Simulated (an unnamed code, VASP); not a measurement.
## C in VASP and in the unnamed code

POSCAR

```
C
1.0
    0.0000000000      1.8101510000      1.7834000000
    1.8101510000      0.0000000000      1.7834000000
    1.8101510000      1.8101510000      0.0000000000
C
2
Direct
    0.5000000000      0.5000000000      0.5000000000
    0.7500000000      0.7500000000      0.7500000000
```

File INCAR.step1:

```
ALGO     = Normal         # electronic algorithm
EDIFF    = 1E-5           # SCF threshold, eV
ENCUT    = 1430           # plane-wave cutoff, eV
GGA      = PE             # functional
GGA_COMPAT= False        
ISMEAR   = 0              # smearing method
LASPH    = True           # aspherical terms in the spheres
LCHARG   = False          # write CHGCAR
LREAL    = False          # projectors in reciprocal space
LWAVE    = True           # write WAVECAR
NBANDS   = 11             # bands
NELM     = 120            # most SCF steps
PREC     = Accurate       # precision mode
SIGMA    = 0.05           # smearing width, eV
```

File INCAR.step2:

```
ALGO     = Normal         # electronic algorithm
EDIFF    = 1E-6           # SCF threshold, eV
ENCUT    = 1430           # plane-wave cutoff, eV
GGA_COMPAT= False        
ISIF     = 2              # what is computed and relaxed
ISMEAR   = 0              # smearing method
ISTART   = 1            
LASPH    = True           # aspherical terms in the spheres
LCHARG   = True           # write CHGCAR
LELF     = True           # ELF
LMIXTAU  = True         
LREAL    = False          # projectors in reciprocal space
LVHAR    = True         
LWAVE    = False          # write WAVECAR
METAGGA  = R2SCAN         # meta-GGA
NBANDS   = 11             # bands
NELM     = 120            # most SCF steps
PREC     = Accurate       # precision mode
SIGMA    = 0.05           # smearing width, eV
```

The input KPOINTS:

```
k-points
0
Gamma
  12 12 12
```

Input for the unnamed code:

```yaml
crystal:
  lattice:
    - [0.0, 1.810151, 1.7834]
    - [1.810151, 0.0, 1.7834]
    - [1.810151, 1.810151, 0.0]
  atoms:
    - { symbol: C, position: [0.5, 0.5, 0.5] }
    - { symbol: C, position: [0.75, 0.75, 0.75] }
basis:
  ecutwfc: 500
kpoints:
  mp_grid: { grid: [12, 12, 12] }
hamiltonian:
  xc: r2scan
scf:
  occupations: { method: gaussian, width: 0.05 }
output:
  forces: true
  stress: true
  eigenvalues: true
```

Change from the starting cell: strain +0.015 along x and y, +0.000 along z, atoms carried along.

Alike in both runs: task single point; functional r2SCAN; k mesh 12 × 12 × 12; occupations gaussian, width 0.05 eV; no spin polarisation.

```csv
,VASP,unnamed code
version,VASP 6.6.1,unnamed code
potentials or method,"VASP PAW PBE potentials, release 64 (C_h)","scalar-relativistic, plane waves, PAW"
plane-wave cutoff (eV),1430,500
valence electrons in the cell,8,8
```

|  | VASP | unnamed code | unnamed code less VASP |
| --- | --- | --- | --- |
| gap on the k mesh at the Fermi level (eV) | 3.91 | 3.91 | -0.001 |
| least direct gap on the mesh (eV) | 5.51 | 5.52 | +0.001 |
| pressure (GPa) | -15.5 | -14.9 | +0.59 |
| traceless stress, the component that is largest in VASP (GPa) | 9.33 | 9.31 | -0.019 |

VASP's potentials were made for PBE, not for r2SCAN.
